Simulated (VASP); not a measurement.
A run of VASP 6.6.1 is set up as follows.

File INCAR:

```
SYSTEM = Al3C
PREC = Accurate
ENCUT = 520
EDIFF = 1E-6
ISMEAR = 0
SIGMA = 0.1
LREAL = .FALSE.
LASPH = .TRUE.
NELM = 120
ALGO = Normal
ISIF = 2
LWAVE = .FALSE.
LCHARG = .FALSE.
LDIPOL = .TRUE.
IDIPOL = 3
DIPOL = 0.5 0.5 0.359
GGA = PE
NBANDS = 14
GGA_COMPAT = .FALSE.
NELMDL = -8
```

KPOINTS

```
Automatic mesh
0
G
  9 9 1
  0 0 0
```

File POSCAR:

```
Al3C
1.0
    2.8567582919      0.0000000000      0.0000000000
   -1.4283791460      2.4740252533      0.0000000000
    0.0000000000      0.0000000000     20.1013781961
Al C
3 1
Direct
    0.6666666667      0.3333333334      0.1989913309
    0.3333333333      0.6666666666      0.3134471576
    0.0000000000      0.0000000000      0.4278999237
    0.0000000000      0.5000000000      0.4957102506
```

Potentials or basis: VASP PAW PBE potentials, release 64 (Al, C).

Run with:

```bash
$ cat potpaw_PBE.64/Al/POTCAR potpaw_PBE.64/C/POTCAR > POTCAR
$ mpirun -np 1 vasp_std > vasp.out
```

**Question.** What does it give for the band gap on the k mesh?

**Answer.** Zero (an odd number of electrons rules out a gap without spin polarisation).

**Question.** What does it give for the largest force?

**Answer.** 0.212 eV/Å.

Forces on the atoms (eV/Å):
```
Al   0.017  0.010 -0.211
Al   0.012  0.007  0.012
Al  -0.021 -0.012  0.183
C   -0.009 -0.005  0.016
```

The PBE single point behind this (4 atoms in its input) needed 74 s of wall time on one MPI rank of Intel Xeon 8481C. The host was shared with other jobs.
